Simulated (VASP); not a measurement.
# BAs in VASP: settings compared

The runs below take BAs through single point, with r2SCAN, HSE06.

Program: VASP 6.6.1. These are calculated values, not measurements. Logs are shortened: lines on timing, memory, paths and dates and some standing lists are left out, and cuts for length are marked.

### Step 1. The cell of the first run

The cell holds a slab with vacuum, 2 atoms: a = 3.366 Å, b = 3.366 Å, c = 24.600 Å, α = 90.00°, β = 90.00°, γ = 120.00°.

### Step 2. Single point, r2SCAN

Contents of POSCAR:

```
BAs
1.0
    3.3657095623      0.0000000000      0.0000000000
   -1.6828547811      2.9147899827      0.0000000000
    0.0000000000      0.0000000000     24.6000000000
B As
1 1
Direct
    0.3333333333      0.6666666667      0.3333307616
    0.6666666667      0.3333333333      0.3333359051
```

Contents of INCAR.step1:

```
SYSTEM = BAs
PREC     = Accurate       ! precision mode
ENCUT    = 460            ! plane-wave cutoff, eV
ISMEAR   = 0              ! smearing method
SIGMA    = 0.001          ! smearing width, eV
LREAL    = .False.        ! projectors in reciprocal space
LASPH    = .True.         ! aspherical terms in the spheres
NELM     = 120            ! most SCF steps
LDIPOL   = .True.       
IDIPOL   = 3            
DIPOL    = 0.5 0.5 0.333
NBANDS   = 11             ! bands
GGA      = PE             ! functional
ALGO     = Normal         ! electronic algorithm
EDIFF    = 1E-5           ! SCF threshold, eV
LWAVE    = .True.         ! write WAVECAR
LCHARG   = .False.        ! write CHGCAR
GGA_COMPAT= .False.      
NELMDL   = -8
```

Contents of INCAR.step2:

```
SYSTEM = BAs
PREC     = Accurate       ! precision mode
ENCUT    = 460            ! plane-wave cutoff, eV
EDIFF    = 1E-6           ! SCF threshold, eV
ISMEAR   = 0              ! smearing method
SIGMA    = 0.001          ! smearing width, eV
LREAL    = .False.        ! projectors in reciprocal space
LASPH    = .True.         ! aspherical terms in the spheres
NELM     = 120            ! most SCF steps
ALGO     = Normal         ! electronic algorithm
ISIF     = 2              ! what is computed and relaxed
LWAVE    = .False.        ! write WAVECAR
LCHARG   = .False.        ! write CHGCAR
LDIPOL   = .True.       
IDIPOL   = 3            
DIPOL    = 0.5 0.5 0.333
METAGGA  = R2SCAN         ! meta-GGA
LMIXTAU  = .True.       
NBANDS   = 11             ! bands
ISTART   = 1            
GGA_COMPAT= .False.
```

Contents of KPOINTS:

```
Automatic mesh
0
Gamma
  6 6 1
  0 0 0
```

Potentials or basis: VASP PAW PBE potentials, release 64 (B, As).

The run is started by

```sh
> cat potpaw_PBE.64/B/POTCAR potpaw_PBE.64/As/POTCAR > POTCAR
> cp INCAR.step1 INCAR
> mpirun -np 1 vasp_std > vasp.out
> cp INCAR.step2 INCAR
> mpirun -np 1 vasp_std > vasp.out
```

OUTCAR:

```text
SYSTEM = BAs
   PREC = Accurate
   ENCUT = 460
   EDIFF = 1E-6
   ISMEAR = 0
   LREAL = .False.
   LASPH = .True.
   NELM = 120
   ISIF = 2
   METAGGA = R2SCAN
   ISTART = 1

 ion  position               nearest neighbor table
   1  0.333  0.667  0.333-   2 1.94   2 1.94   2 1.94
   2  0.667  0.333  0.333-   1 1.94   1 1.94   1 1.94

  LATTYP: Found a hexagonal cell.
 ALAT       =     3.3657095623
 C/A-ratio  =     7.3090085596

  Lattice vectors:

 A1 = (   3.3657095623,   0.0000000000,   0.0000000000)
 A2 = (  -1.6828547811,   2.9147899827,   0.0000000000)
 A3 = (   0.0000000000,   0.0000000000,  24.6000000000)

Analysis of symmetry for initial positions (statically):
=====================================================================
 Subroutine PRICEL returns:
 Original cell was already a primitive cell.

 Routine SETGRP: Setting up the symmetry group for a
 hexagonal supercell.

 Subroutine GETGRP returns: Found  6 space group operations
 (whereof  6 operations were pure point group operations)
 out of a pool of 24 trial point group operations.

The static configuration has the point symmetry C_3v.

Analysis of symmetry for dynamics (positions and initial velocities):
=====================================================================
 Subroutine PRICEL returns:
 Original cell was already a primitive cell.

 Routine SETGRP: Setting up the symmetry group for a
 hexagonal supercell.

 Subroutine GETGRP returns: Found  6 space group operations
 (whereof  6 operations were pure point group operations)
 out of a pool of 24 trial point group operations.

The dynamic configuration has the point symmetry C_3v.

 Subroutine INISYM returns: Found  6 space group operations
 (whereof  6 operations are pure point group operations),
 and found     1 'primitive' translations

----------------------------------------------------------------------------------------

                                     Primitive cell

  volume of cell :     241.3343

  direct lattice vectors                    reciprocal lattice vectors
     3.365709562  0.000000000  0.000000000     0.297114169  0.171538945  0.000000000
    -1.682854781  2.914789983  0.000000000     0.000000000  0.343077891  0.000000000
     0.000000000  0.000000000 24.600000000     0.000000000  0.000000000  0.040650407

  length of vectors
     3.365709562  3.365709562 24.600000000     0.343077891  0.343077891  0.040650407

[... 75 lines left out ...]
   EMIN   =  10.00;   EMAX   =-10.00  energy-range for DOS
   EFERMI =   0.00;   METHOD = LEGACY
   ISMEAR =     0;   SIGMA  =   0.00  broadening in eV -4-tet -1-fermi 0-gaus
   EFERMI_NEDOS =   21; number of points for ismear=-14 and -15
   IALGO  =     38    algorithm
   IMIX   =      4    mixing-type and parameters
     AMIX     =   0.40;   BMIX     =  1.00
     AMIX_MAG =   1.60;   BMIX_MAG =  1.00
  volume/ion in A,a.u.               =     120.67       814.30
  Fermi-wavevector in a.u.,A,eV,Ry     =   0.525894  0.993796  3.762893  0.276565
  Thomas-Fermi vector in A             =   1.546333
   LORBIT       =      0    0 simple, 1 ext, 2 COOP (PROOUT), +10 PAW based schemes
   METAGGA = R2SCAN    functional components
   LHFCALC =     F    Hartree Fock is set to
   AEXX    =    0.0000 exact exchange contribution
   IVDW    =     0    specifies the selected vdW correction
   LEPSILON=     F    determine dielectric tensor
   LRPA    =     F    only Hartree local field effects (RPA)
 non-spin polarized calculation
 Gauss-broadening in eV      SIGMA  =   0.00
  energy-cutoff  :      460.00
  volume of cell :      241.33
 maximum number of plane-waves:      5440
 NGX is ok and might be reduce to    24
   NGX = 11   NGY = 11   NGZ = 87

 number of electron       8.0000000 magnetization

 dipolmoment           0.000000      0.000000     -0.000004 electrons x Angstroem

 Free energy of the ion-electron system (eV)
  ---------------------------------------------------
  ext. energy  EPLUGINS =         0.00000000
  ---------------------------------------------------
  free energy    TOTEN  =       -21.40242035 eV

  energy without entropy =      -21.40242035  energy(sigma->0) =      -21.40242035

 E-fermi :  -3.8308     XC(G=0):  -1.7234

 val. band max:       -3.8753353605   @ k =   0.3333   0.3333   0.0000
 cond. band min:      -2.9021900432   @ k =   0.3333   0.3333   0.0000
 fundamental gap:      0.9731453173
 Fermi energy:        -3.8307586414

 k-point     1 :       0.0000    0.0000    0.0000
  band No.  band energies     occupation
      1     -18.4330      2.00000
      2      -8.0405      2.00000
      3      -5.4444      2.00000
      4      -5.4444      2.00000
      5       0.1923      0.00000
      6       0.6270      0.00000
      7       1.2283      0.00000
      8       1.3005      0.00000
      9       1.3005      0.00000
     10       1.3243      0.00000
     11       1.9966      0.00000
[... 71 lines left out ...]
 k-point     7 :       0.3333    0.3333    0.0000
  band No.  band energies     occupation
      1     -15.2392      2.00000
      2     -12.2998      2.00000
      3     -10.1766      2.00000
      4      -3.8753      2.00000
      5      -2.9022      0.00000
      6       2.9994      0.00000
      7       3.3521      0.00000
      8       5.2444      0.00000
      9       6.0023      0.00000
     10       6.4684      0.00000
     11       6.7941      0.00000

------------------------ aborting loop because EDIFF is reached ----------------------------------------

 vacuum level on the upper side and lower side of the slab       (xc-potential included)        -0.034        -0.035

  FORCE on cell =-STRESS in cart. coord.  units (eV):
  Direction    XX          YY          ZZ          XY          YZ          ZX
  --------------------------------------------------------------------------------------
  -------------------------------------------------------------------------------------
  Total        0.1331757      0.1331757     -0.0083439      0.0000000      0.0000000     -0.0000000
  in kB        0.8841306      0.8841306     -0.0553934      0.0000000      0.0000000     -0.0000000
  external PRESSURE =       0.5709559 kB  Pullay stress =       0.0000000 kB

 VOLUME and BASIS-vectors are now :
 -----------------------------------------------------------------------------
  energy-cutoff  :      460.00
  volume of cell :      241.33
      direct lattice vectors                 reciprocal lattice vectors
     3.365709562  0.000000000  0.000000000     0.297114169  0.171538945  0.000000000
    -1.682854781  2.914789983  0.000000000     0.000000000  0.343077891  0.000000000
     0.000000000  0.000000000 24.600000000     0.000000000  0.000000000  0.040650407

 POSITION                                       TOTAL-FORCE (eV/Angst)
 -----------------------------------------------------------------------------------
     -0.00000      1.94319      8.19994         0.000000      0.000000      0.000159
      1.68285      0.97160      8.20006         0.000000     -0.000000     -0.000159
 -----------------------------------------------------------------------------------
    total drift:                               -0.000000     -0.000000     -0.000003

  FREE ENERGIE OF THE ION-ELECTRON SYSTEM (eV)
  ---------------------------------------------------
  free  energy   TOTEN  =       -21.4024203546 eV

  energy  without entropy=      -21.4024203546  energy(sigma->0) =      -21.40242035

 vacuum level on the upper side and lower side of the slab         1.183         1.182
```

OSZICAR.step1:

```text
N       E                     dE             d eps       ncg     rms          rms(c)
DAV:   1     0.472430647948E+02    0.47243E+02   -0.22905E+03   154   0.427E+02
DAV:   2    -0.699325276418E+01   -0.54236E+02   -0.46300E+02   233   0.776E+01
DAV:   3    -0.112946400495E+02   -0.43014E+01   -0.42912E+01   209   0.322E+01
[... 14 lines left out ...]
DAV:  18    -0.106231326649E+02   -0.19990E-03   -0.47174E-05   196   0.270E-02    0.964E-03
DAV:  19    -0.106232296223E+02   -0.96957E-04   -0.70715E-06   185   0.958E-03    0.746E-03
DAV:  20    -0.106232754652E+02   -0.45843E-04   -0.39078E-06   191   0.646E-03    0.362E-03
DAV:  21    -0.106232932684E+02   -0.17803E-04   -0.92188E-07   201   0.334E-03    0.333E-03
DAV:  22    -0.106233017345E+02   -0.84660E-05   -0.39380E-07   185   0.200E-03
   1 F= -.10623302E+02 E0= -.10623302E+02  d E =0.000000E+00
```

Wall time 79 s (1 thread of Intel Xeon Platinum 8375C at 2.90GHz (Ice Lake), shared host); peak memory 0.34 GiB.

What came out:

```yaml
Free_energy: -21.4024 eV
Band_gap_on_the_k_mesh: 0.97 eV
```

Levels at points of the mesh, in eV from the valence-band top:
```
           k point  band 1  band 2  band 3  band 4  band 5  band 6  band 7  band 8  band 9
(0.00, 0.00, 0.00)  -14.56   -4.17   -1.57   -1.57    4.07    4.50    5.10    5.18    5.18
(0.50, 0.00, 0.00)  -11.93   -8.72   -3.78   -1.08    1.67    2.88    8.11    8.73    9.19
```

Caveat: the PAW data sets were made with another functional, which shifts forces and pressure a little.

[end of part 1 of 2]
